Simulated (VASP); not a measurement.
# Ag (Fm-3m) in VASP: single point with PBE+D4

Aim: the single point of Ag with PBE+D4.

Program: VASP 6.6.1. These are calculated values, not measurements. Logs are shortened: lines on timing, memory, paths and dates and some standing lists are left out, and cuts for length are marked.

### 1 The cell of the first run

The structure is cubic, space group Fm-3m (No. 225). Conventional cell: a = 4.085 Å, b = 4.085 Å, c = 4.085 Å, α = 90.00°, β = 90.00°, γ = 90.00°. Within 3.8 Å of Ag (site symmetry m-3m) lie 12 Ag at 2.89 Å.

### 2 Single point, PBE+D4

File INCAR:

```
ALGO     = Normal         # electronic algorithm
EDIFF    = 1E-6           # SCF threshold, eV
ENCUT    = 500            # plane-wave cutoff, eV
GGA      = PE             # functional
GGA_COMPAT= F            
ISIF     = 2              # what is computed and relaxed
ISMEAR   = 1              # smearing method
IVDW     = 13             # dispersion correction
LASPH    = T              # aspherical terms in the spheres
LCHARG   = F              # write CHGCAR
LREAL    = F              # projectors in reciprocal space
LWAVE    = F              # write WAVECAR
NBANDS   = 12             # bands
NELM     = 120            # most SCF steps
PREC     = Accurate       # precision mode
SIGMA    = 0.15           # smearing width, eV
```

File KPOINTS:

```
k-points
0
Gamma
  12 12 12
```

File POSCAR:

```
Ag
1.0
    0.0000000000      2.0427500000      2.0427500000
    2.0427500000      0.0000000000      2.0427500000
    2.0427500000      2.0427500000      0.0000000000
Ag
1
Direct
    0.0000000000      0.0000000000      0.0000000000
```

Potentials or basis: VASP PAW PBE potentials, release 64 (Ag).

Command:

```console
> cat potpaw_PBE.64/Ag/POTCAR > POTCAR
> mpirun -np 1 vasp_std > vasp.out
```

OUTCAR:

```text
EDIFF = 1E-6
   ENCUT = 500
   GGA = PE
   ISIF = 2
   ISMEAR = 1
   IVDW = 13
   LASPH = T
   LREAL = F
   NELM = 120
   PREC = Accurate

 ion  position               nearest neighbor table
   1  0.000  0.000  0.000-

  LATTYP: Found a face centered cubic cell.
 ALAT       =     4.0855000000

  Lattice vectors:

 A1 = (   0.0000000000,   2.0427500000,   2.0427500000)
 A2 = (   2.0427500000,   0.0000000000,   2.0427500000)
 A3 = (   2.0427500000,   2.0427500000,   0.0000000000)

Analysis of symmetry for initial positions (statically):
=====================================================================
 Subroutine PRICEL returns:
 Original cell was already a primitive cell.

 Routine SETGRP: Setting up the symmetry group for a
 face centered cubic supercell.

 Subroutine GETGRP returns: Found 48 space group operations
 (whereof 48 operations were pure point group operations)
 out of a pool of 48 trial point group operations.

The static configuration has the point symmetry O_h .

Analysis of symmetry for dynamics (positions and initial velocities):
=====================================================================
 Subroutine PRICEL returns:
 Original cell was already a primitive cell.

 Routine SETGRP: Setting up the symmetry group for a
 face centered cubic supercell.

 Subroutine GETGRP returns: Found 48 space group operations
 (whereof 48 operations were pure point group operations)
 out of a pool of 48 trial point group operations.

The dynamic configuration has the point symmetry O_h .

 Subroutine INISYM returns: Found 48 space group operations
 (whereof 48 operations are pure point group operations),
 and found     1 'primitive' translations

----------------------------------------------------------------------------------------

                                     Primitive cell

  volume of cell :      17.0481

  direct lattice vectors                    reciprocal lattice vectors
     0.000000000  2.042750000  2.042750000    -0.244768082  0.244768082  0.244768082
     2.042750000  0.000000000  2.042750000     0.244768082 -0.244768082  0.244768082
     2.042750000  2.042750000  0.000000000     0.244768082  0.244768082 -0.244768082

  length of vectors
     2.888884755  2.888884755  2.888884755     0.423950755  0.423950755  0.423950755

  position of ions in fractional coordinates (direct lattice)
     0.000000000  0.000000000  0.000000000

  ion indices of the primitive-cell ions
   primitive index   ion index
                 1           1

[... 84 lines left out ...]
   EMIN   =  10.00;   EMAX   =-10.00  energy-range for DOS
   EFERMI =   0.00;   METHOD = LEGACY
   ISMEAR =     1;   SIGMA  =   0.15  broadening in eV -4-tet -1-fermi 0-gaus
   EFERMI_NEDOS =   21; number of points for ismear=-14 and -15
   IALGO  =     38    algorithm
   IMIX   =      4    mixing-type and parameters
     AMIX     =   0.40;   BMIX     =  1.00
     AMIX_MAG =   1.60;   BMIX_MAG =  1.00
  volume/ion in A,a.u.               =      17.05       115.05
  Fermi-wavevector in a.u.,A,eV,Ry     =   1.414644  2.673290 27.228221  2.001218
  Thomas-Fermi vector in A             =   2.536165
   LORBIT       =      0    0 simple, 1 ext, 2 COOP (PROOUT), +10 PAW based schemes
   GGA     = PE    functional components
   LHFCALC =     F    Hartree Fock is set to
   AEXX    =    0.0000 exact exchange contribution
   IVDW    =    13    specifies the selected vdW correction
   LEPSILON=     F    determine dielectric tensor
   LRPA    =     F    only Hartree local field effects (RPA)
 non-spin polarized calculation
 Methfessel and Paxton  Order N= 1 SIGMA  =   0.15
  energy-cutoff  :      500.00
  volume of cell :       17.05
 maximum number of plane-waves:       448
 NGX is ok and might be reduce to    24

 number of electron      10.9999999 magnetization

 Free energy of the ion-electron system (eV)
  ---------------------------------------------------
  ext. energy  EPLUGINS =         0.00000000
  ---------------------------------------------------
  free energy    TOTEN  =        -2.70174867 eV

  energy without entropy =       -2.70151780  energy(sigma->0) =       -2.70167171

 E-fermi :   8.3776     XC(G=0): -12.2101

 val. band max:        8.2389319210   @ k =   0.5000   0.3333   0.1667
 cond. band min:       8.4177712143   @ k =   0.5000   0.0833   0.0000
 fundamental gap:      0.1788392933
 Fermi energy:         8.3776267169

 k-point     1 :       0.0000    0.0000    0.0000
  band No.  band energies     occupation
      1       0.6635      2.00000
      2       3.6289      2.00000
      3       3.6289      2.00000
      4       3.6289      2.00000
      5       4.6636      2.00000
      6       4.6636      2.00000
      7      24.4574      0.00000
      8      28.0366      0.00000
      9      28.0366      0.00000
     10      28.0366      0.00000
     11      32.8415      0.00000
     12      33.9869      0.00000
[... 331 lines left out ...]
 k-point    24 :      -0.4167    0.1667    0.0000
  band No.  band energies     occupation
      1       2.4729      2.00000
      2       3.3689      2.00000
      3       3.9720      2.00000
      4       4.4402      2.00000
      5       5.3227      2.00000
      6       9.5997     -0.00000
      7      12.5281      0.00000
      8      21.1828      0.00000
      9      24.7515      0.00000
     10      24.8073      0.00000
     11      32.8503      0.00000
     12      33.0903      0.00000

 [... further k-points ...]

------------------------ aborting loop because EDIFF is reached ----------------------------------------

  DFT-D4 for vdW energy calculation

  Edisp (eV):   -0.56794

  FORCE on cell =-STRESS in cart. coord.  units (eV):
  Direction    XX          YY          ZZ          XY          YZ          ZX
  --------------------------------------------------------------------------------------
  -------------------------------------------------------------------------------------
  Total      -0.02164    -0.02164    -0.02164    -0.00000     0.00000    -0.00000
  in kB      -2.03352    -2.03352    -2.03352    -0.00000     0.00000    -0.00000
  external pressure =       -2.03 kB  Pullay stress =        0.00 kB

 VOLUME and BASIS-vectors are now :
 -----------------------------------------------------------------------------
  energy-cutoff  :      500.00
  volume of cell :       17.05
      direct lattice vectors                 reciprocal lattice vectors
     0.000000000  2.042750000  2.042750000    -0.244768082  0.244768082  0.244768082
     2.042750000  0.000000000  2.042750000     0.244768082 -0.244768082  0.244768082
     2.042750000  2.042750000  0.000000000     0.244768082  0.244768082 -0.244768082

 POSITION                                       TOTAL-FORCE (eV/Angst)
 -----------------------------------------------------------------------------------
      0.00000      0.00000      0.00000         0.000000      0.000000      0.000000
 -----------------------------------------------------------------------------------
    total drift:                               -0.000000      0.000000     -0.000000

  FREE ENERGIE OF THE ION-ELECTRON SYSTEM (eV)
  ---------------------------------------------------
  free  energy   TOTEN  =        -3.2696846196 eV

  energy  without entropy=       -3.2694537505  energy(sigma->0) =       -3.26960766
```

Run time: 6.6 s. Hardware: 1 thread of Intel Xeon 8481C, shared host; peak memory 0.14 GiB.

What came out:

- Free energy: -3.2697 eV
- Pressure: -0.2 GPa
- Band gap on the k mesh: zero (an odd number of electrons rules out a gap without spin polarisation)
- Dispersion energy per atom: -0.568 eV

Levels at points of the mesh, in eV from the Fermi level:
```csv
k point,band 3,band 4,band 5,band 6,band 7,band 8,band 9,band 10
"(0.00, 0.00, 0.00)",-4.75,-4.75,-3.71,-3.71,16.08,19.66,19.66,19.66
"(0.50, 0.00, 0.00)",-4.77,-2.92,-2.92,-0.34,3.66,15.31,17.93,17.93
"(0.50, 0.50, 0.00)",-2.95,-2.71,-2.71,1.66,6.80,10.72,10.72,17.24
```

The gap in the log of VASP goes by the Fermi energy; the results here count the filled bands.